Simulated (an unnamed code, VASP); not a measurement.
Rb2TiNiC6N6 in VASP and in the unnamed code

```xyz
16
Lattice="0.0000 5.3874 5.3874 5.3874 0.0000 5.3874 5.3874 5.3874 0.0000" Properties=species:S:1:pos:R:3 pbc="T T T"
Rb    2.6937    2.6937    2.6937
Rb    8.0812    8.0812    8.0812
Ti    0.0000    0.0000    0.0000
Ni    5.3874    5.3874    5.3874
C     2.1769    5.3874    5.3874
C     5.3874    2.1769    5.3874
C     5.3874    5.3874    2.1769
C     8.5980    5.3874    5.3874
C     5.3874    8.5980    5.3874
C     5.3874    5.3874    8.5980
N     3.3532    5.3874    5.3874
N     5.3874    3.3532    5.3874
N     5.3874    5.3874    3.3532
N     7.4217    5.3874    5.3874
N     5.3874    7.4217    5.3874
N     5.3874    5.3874    7.4217
```

Alike in both runs: functional PBE; k mesh 4 × 4 × 4; occupations gaussian, width 0.1 eV; collinear spin.

The unnamed code relaxed the structure, and its values are those at the end. VASP's run is a single point on that final structure, the one shown.

|  | VASP | unnamed code |
| --- | --- | --- |
| version | VASP 6.6.1 | unnamed code |
| potentials or method | VASP PAW PBE potentials, release 64 (Rb_sv, Ti_sv, Ni, C, N) | scalar-relativistic, plane waves, PAW |
| plane-wave cutoff (eV) | 520 | 420 |
| valence electrons in the cell | 94 | 102 |

```tsv
	VASP	unnamed code	unnamed code less VASP
gap on the k mesh at the Fermi level (eV)	none	none	-
pressure (GPa)	0.5	0.1	-0.36
rms of the force components (eV/Å)	0.166	0.011	-0.1553
net moment per atom (μB)	0.25	0.25	0.000
size of the moment on the site where the two differ most (μB)	1.06	0.85	-0.216
```

Site moments also hang on the region over which each program counts them. A gap of «none» marks a metal or a gap that the smearing closes. One of these differences is far larger than is usual between the two programs; its cause wasn't traced. With one functional, cell and mesh, what is left measures potentials, basis and numerics. VASP's potentials hold 94 valence electrons a cell and the unnamed code's 102, so a difference there can come from the potentials and not from the codes.

Noted on VASP's run: the standard files for N, O and F lose accuracy on very short bonds.

How long it took:

|  | VASP | unnamed code |
| --- | --- | --- |
| wall time | not given | 184 s |
| run on | 1 core | 1 thread |
| processor | Intel Xeon 8481C | Arm Neoverse V2 |
| launch command | `mpirun -np 1 vasp_std > vasp.out` | `dft run input.yaml --threads 1 --pin off --max-ram 2560MiB --backend cpu --events-out ev --progress --plain --runs-dir out` |

Each run was timed once on a shared host, so it is rough. The unnamed code's time covers its whole relaxation, of 7 steps. The unnamed code was a development build.
